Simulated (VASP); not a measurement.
Crystal: CsLi2.

```xyz
6
Lattice="7.8903 0.0000 0.0000 0.0000 7.8903 0.0000 0.0000 0.0000 7.8903" Properties=species:S:1:pos:R:3 pbc="T T T"
Cs    0.0000    0.0000    0.0000
Cs    3.9452    3.9452    3.9452
Li    1.9726    1.9726    1.9726
Li    1.9726    5.9178    5.9178
Li    5.9178    5.9178    1.9726
Li    5.9178    1.9726    5.9178
```

- Program: VASP 6.6.1
- Task: relaxation of cell and atoms
- Functional: PBE
- Potentials or basis: VASP PAW PBE potentials, release 64 (Cs_sv, Li_sv)
- Cutoff: 600 eV
- k mesh: 6 × 6 × 6
- Occupations: gaussian, width 0.1 eV
- Spin: no spin polarisation

At the start: pressure 0.2 GPa; volume 81.87 Å³/atom.

Task: Where does the relaxation end?

Result: Over 6 steps the energy falls by 14.2 meV/atom and the volume is 102.72 Å³/atom (+25.5 %); space group Pn-3m (No. 224, to 0.1 Å) before and after.

Step by step:
```tsv
step	energy change (eV)	largest force (eV/Å)	pressure (GPa)	volume (Å³)
1	0.0000	0.0000	0.21	491.23
2	-0.0093	0.0000	0.19	498.74
3	-0.0346	0.0000	0.16	521.72
4	-0.0711	0.0000	0.09	569.78
5	-0.0712	0.0000	-0.09	674.57
6	-0.0851	0.0000	0.01	616.32
```

Final structure:
```
Cs Li
1.0
     8.51012    0.00000    0.00000
     0.00000    8.51012    0.00000
     0.00000    0.00000    8.51012
Cs Li
2 4
Direct
  0.00000 0.00000 0.00000
  0.50000 0.50000 0.50000
  0.25000 0.25000 0.25000
  0.25000 0.75000 0.75000
  0.75000 0.75000 0.25000
  0.75000 0.25000 0.75000
```

Caveat: the cutoff is under 1.25 times the usual one of these potentials, so pressure, stress and relaxed cells hold a basis-set (Pulay) error; the volume moved by over 15 % at a fixed basis, so the end points are rough.

Time and hardware: the PBE cell relaxation behind this (6 atoms in its input) took 27 min on one MPI rank of AMD EPYC 9R45 (Zen 5). Command: `mpirun -np 1 vasp_std > vasp.out`. The host was shared, so the time is rough.
